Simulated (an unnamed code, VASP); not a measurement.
**PbS: VASP beside the unnamed code**

Contents of INCAR:

```
SYSTEM = PbS
PREC = Accurate ; ENCUT = 520
EDIFF = 1E-6 ; ISMEAR = 0
SIGMA = 0.02 ; LREAL = .False.
LASPH = .True. ; NELM = 80
ALGO = Normal ; ISIF = 2
LWAVE = .False. ; LCHARG = .True.
GGA = PS ; LELF = .True.
LVHAR = .True. ; NBANDS = 17
```

The input KPOINTS:

```
regular mesh
0
Gamma
  9 9 9
  0 0 0
```

Contents of POSCAR:

```
PbS
1.0
    2.0918942412      1.2089450725      3.3291387101
   -2.0918942412      1.2089450725      3.3291387101
    0.0000000000     -2.4547566107      3.3421655953
Pb S
1 1
Direct
    0.9813922411      0.9813922411      0.9727381899
    0.4742090889      0.4742090889      0.4828631401
```

Input for the unnamed code:

```yaml
crystal:
  lattice:
    - [2.0918942412, 1.2089450725, 3.3291387101]
    - [-2.0918942412, 1.2089450725, 3.3291387101]
    - [0.0, -2.4547566107, 3.3421655953]
  atoms:
    - { symbol: Pb, position: [0.9813922411, 0.9813922411, 0.9727381899] }
    - { symbol: S, position: [0.4742090889, 0.4742090889, 0.4828631401] }
basis:
  ecutwfc: 420
kpoints:
  mp_grid: { grid: [9, 9, 9] }
hamiltonian:
  xc: pbesol
scf:
  occupations: { method: gaussian, width: 0.02 }
output:
  forces: true
  stress: true
  eigenvalues: true
```

Alike in both runs: task single point; functional PBEsol; k mesh 9 × 9 × 9; occupations gaussian, width 0.02 eV; no spin polarisation.

|  | VASP | unnamed code |
| --- | --- | --- |
| version | VASP 6.6.1 | unnamed code |
| potentials or method | VASP PAW PBE potentials, release 64 (Pb_d, S) | scalar-relativistic, plane waves, PAW |
| plane-wave cutoff (eV) | 520 | 420 |
| valence electrons in the cell | 20 | 20 |

VASP gave:

```
gap on the k mesh at the Fermi level (eV)                     : 0.47
least direct gap on the mesh (eV)                             : 0.66
pressure (GPa)                                                : 0.3
traceless stress, the component that is largest in VASP (GPa) : 0.75
rms of the force components (eV/Å)                            : 0.014
```

What did the unnamed code give for the same quantities?

gap on the k mesh at the Fermi level (eV): 0.47; least direct gap on the mesh (eV): 0.66; pressure (GPa): 0.4; traceless stress, the component that is largest in VASP (GPa): 0.75; rms of the force components (eV/Å): 0.013.

VASP's potentials were made for PBE, not for PBEsol. Atom by atom the forces differ by 0.000 eV/Å (rms over components). With one functional, cell and mesh, what is left measures potentials, basis and numerics.

Neither program's run includes spin-orbit coupling.

Run times:

- unnamed code: 28 s of wall time on 1 thread (processor not recorded), started by `dft run input.yaml --threads 1 --pin off --max-ram 1331MiB --backend cpu --events-out ev --progress --plain --runs-dir out`.

Each run was timed once on a host shared with other jobs, which can slow it. A run may also have computed things that aren't shown. The unnamed code was a development build.
